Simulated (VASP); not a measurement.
# PbO (rocksalt type): single point with PBE

PbO (rocksalt type):

```
CELL_PARAMETERS angstrom
0.00000 2.68392 2.68392
2.68392 0.00000 2.68392
2.68392 2.68392 0.00000
ATOMIC_POSITIONS crystal
Pb 0.00000 0.00000 0.00000
O 0.50000 0.50000 0.50000
```

This cell differs from its parent crystal: volume scaled by 1.06.

```yaml
Program: VASP 6.6.1
Task: single point
Functional: PBE
Potentials_or_basis: VASP PAW PBE potentials, release 64 (Pb_d, O)
Cutoff: 520 eV
k_mesh: 12 × 12 × 12
Occupations: fermi-dirac, width 0.05 eV
Spin: no spin polarisation
```

| Item | Value |
| --- | --- |
| Pressure | -4.5 GPa |
| Band gap on the k mesh | 0.26 eV, direct |

Levels at points of the mesh, in eV from the valence-band top:
```tsv
k point	band 6	band 7	band 8	band 9	band 10	band 11	band 12	band 13	band 14	band 15
(0.00, 0.00, 0.00)	-16.29	-7.50	-2.03	-2.03	-2.03	7.63	7.63	7.63	10.40	11.11
(0.50, 0.00, 0.00)	-16.25	-8.18	-1.70	-1.70	0.00	0.26	4.75	4.75	9.72	13.79
(0.50, 0.50, 0.00)	-15.30	-6.17	-4.73	-2.96	-2.96	3.84	5.89	5.89	6.57	13.29
```

It took 18 s on 1 thread of Intel(R) Xeon(R) 6975P-C (Granite Rapids), with other jobs on the host, peak memory 0.18 GiB.

Caveat: spin-orbit coupling is left out, which moves the levels of the heavy elements. A k mesh can miss the band edges.
